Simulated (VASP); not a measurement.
Write the native input for VASP 6.6.1 that does the following.

- Task: single point
- Functional: PBE
- Potentials or basis: VASP PAW PBE potentials, release 64 (Be, H)
- Cutoff: 600 eV
- k mesh: 6 × 6 × 6
- Occupations: gaussian, width 0.1 eV
- Spin: no spin polarisation
- Dipole correction: no
- Further INCAR settings: ALGO = Normal; EDIFF = 1e-06; NBANDS = 9

The structure of BeH2 lies in POSCAR:

```
BeH2
1.0
    0.0000000000      1.9759032999      1.9759032999
    1.9759032999      0.0000000000      1.9759032999
    1.9759032999      1.9759032999      0.0000000000
Be H
1 2
Direct
    0.0000000000      0.0000000000      0.0000000000
    0.2500000000      0.2500000000      0.2500000000
    0.7500000000      0.7500000000      0.7500000000
```

The cell was generated, and may not be a known phase.

One way to write it, as run:

INCAR

```
SYSTEM = BeH2
PREC = Accurate
ENCUT = 600
EDIFF = 1E-6
ISMEAR = 0
SIGMA = 0.1
LREAL = .False.
LASPH = .True.
NELM = 120
ALGO = Normal
ISIF = 2
LWAVE = .False.
LCHARG = .True.
GGA = PE
LELF = .True.
LVHAR = .True.
NBANDS = 9
GGA_COMPAT = .False.
```

KPOINTS

```
regular mesh
0
Gamma
  6 6 6
  0 0 0
```

Potentials or basis: VASP PAW PBE potentials, release 64 (Be, H).

Launch:

```bash
$ cat potpaw_PBE.64/Be/POTCAR potpaw_PBE.64/H/POTCAR > POTCAR
$ mpirun -np 1 vasp_std > vasp.out
```

It gave:

```json
{"Pressure": "-0.2 GPa", "Band gap on the k mesh": "zero (bands 2 and 3 overlap by 4.87 eV)"}
```

Caveat: the k points lie up to 0.46 Å⁻¹ apart, too coarse for converged energies and pressures of a metal.

Wall time 3.1 s on 1 thread of Intel Xeon 8259CL (shared host), peak memory 0.13 GiB.
